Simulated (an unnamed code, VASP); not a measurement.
# One calculation of Ga2AsP, two programs

```
Ga P As
1.0
     1.96108    1.13223    6.21637
    -1.96108    1.13223    6.21637
     0.00000   -2.26446    6.21637
Ga P As
2 1 1
Direct
  0.99750 0.99750 0.99750
  0.50258 0.50258 0.50258
  0.62511 0.62511 0.62511
  0.12481 0.12481 0.12481
```

Change from the starting cell: strain +0.000 along x and y, -0.030 along z, atoms carried along.

Alike in both runs: task single point; functional PBEsol; k mesh 12 × 12 × 12; occupations gaussian, width 0.05 eV; no spin polarisation.

|  | VASP | unnamed code |
| --- | --- | --- |
| version | VASP 6.6.1 | unnamed code |
| potentials or method | VASP PAW PBE potentials, release 64 (Ga_d, P, As) | scalar-relativistic, plane waves, PAW |
| plane-wave cutoff (eV) | 500 | 420 |
| valence electrons in the cell | 36 | 46 |

```tsv
	VASP	unnamed code	unnamed code less VASP
gap on the k mesh at the Fermi level (eV)	0.99	0.99	+0.004
least direct gap on the mesh (eV)	0.99	0.99	+0.004
pressure (GPa)	2.7	2.6	-0.06
traceless stress, the component that is largest in VASP (GPa)	3.88	3.89	+0.007
rms of the force components (eV/Å)	0.195	0.197	+0.0020
```

VASP's potentials were made for PBE, not for PBEsol. Atom by atom the forces differ by 0.008 eV/Å (rms over components). The functional is the same, so the differences come from potentials, cutoffs and numerics. VASP's potentials hold 36 valence electrons a cell and the unnamed code's 46, so a difference there can come from the potentials and not from the codes.

Cost of the runs:

|  | VASP | unnamed code |
| --- | --- | --- |
| wall time | not given | 10 s |
| run on | 1 core | 2 threads |
| processor | virtual AMD Turin | Intel Xeon 6975P-C (Granite Rapids) |
| launch command | `mpirun -np 1 vasp_std > vasp.out` | `dft run input.yaml --threads 2 --pin off --max-ram 5120MiB --backend cpu --events-out ev --progress --plain --runs-dir out` |

Each time is that of a single run on a shared host, so it is rough. A run may also have computed things that aren't shown. The unnamed code was a development build. These times show the scale of the cost.
